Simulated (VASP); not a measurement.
Write the native input for VASP 6.6.1 that does the following.

```yaml
Task: single point
Functional: PBE
Potentials_or_basis: VASP PAW PBE potentials, release 64 (Si, C)
Cutoff: 520 eV
k_mesh: 2 × 2 × 1
Occupations: methfessel-paxton, width 0.01 eV
Spin: no spin polarisation
Dipole_correction: no
Further_INCAR_settings: ALGO = Normal; EDIFF = 1e-06; NBANDS = 26
```

The structure of SiC lies in POSCAR:

```
SiC
1.0
    3.0756900000      0.0000000000      0.0000000000
   -1.5378500000      2.6636300000      0.0000000000
    0.0000000000      0.0000000000     10.0706500000
Si C
4 4
Direct
    0.6936841616      0.3600477544      0.9386893597
    0.3036582625      0.6325705898      0.4405426661
    0.0115891086      0.0138326269      0.6858300110
    0.0157691544      0.0350014829      0.1914378913
    0.6655832106      0.3426729688      0.7449155715
    0.3352496291      0.6832792092      0.2519466966
   -0.0443293900     -0.0244519697      0.5087322070
    0.0392112137      0.0424953916      0.0027635753
```

One way to write it, as run:

INCAR

```
PREC     = Accurate       # precision mode
ENCUT    = 520            # plane-wave cutoff, eV
EDIFF    = 1E-6           # SCF threshold, eV
ISMEAR   = 1              # smearing method
SIGMA    = 0.01           # smearing width, eV
LREAL    = False          # projectors in reciprocal space
LASPH    = True           # aspherical terms in the spheres
NELM     = 120            # most SCF steps
ALGO     = Normal         # electronic algorithm
ISIF     = 2              # what is computed and relaxed
LWAVE    = False          # write WAVECAR
LCHARG   = True           # write CHGCAR
GGA      = PE             # functional
LELF     = True           # ELF
LVHAR    = True         
NBANDS   = 26             # bands
GGA_COMPAT= False
```

KPOINTS

```
regular mesh
0
Gamma
  2 2 1
```

Potentials or basis: VASP PAW PBE potentials, release 64 (Si, C).

The run is started by

```console
$ cat potpaw_PBE.64/Si/POTCAR potpaw_PBE.64/C/POTCAR > POTCAR
$ mpirun -np 1 vasp_std > vasp.out
```

It gave:

```
Pressure               : 8.3 GPa
Largest force          : 2.866 eV/Å
Band gap on the k mesh : 1.77 eV (least direct gap 3.04 eV)
```

Caveat: the k points lie up to 1.18 Å⁻¹ apart, too coarse for converged energies, forces and pressures; forces of over 1 eV/Å act on the atoms, so gaps and moduli don't describe the material at rest.

It took 12 s on 1 thread of Intel Xeon 8481C, with other jobs on the host, peak memory 0.19 GiB.
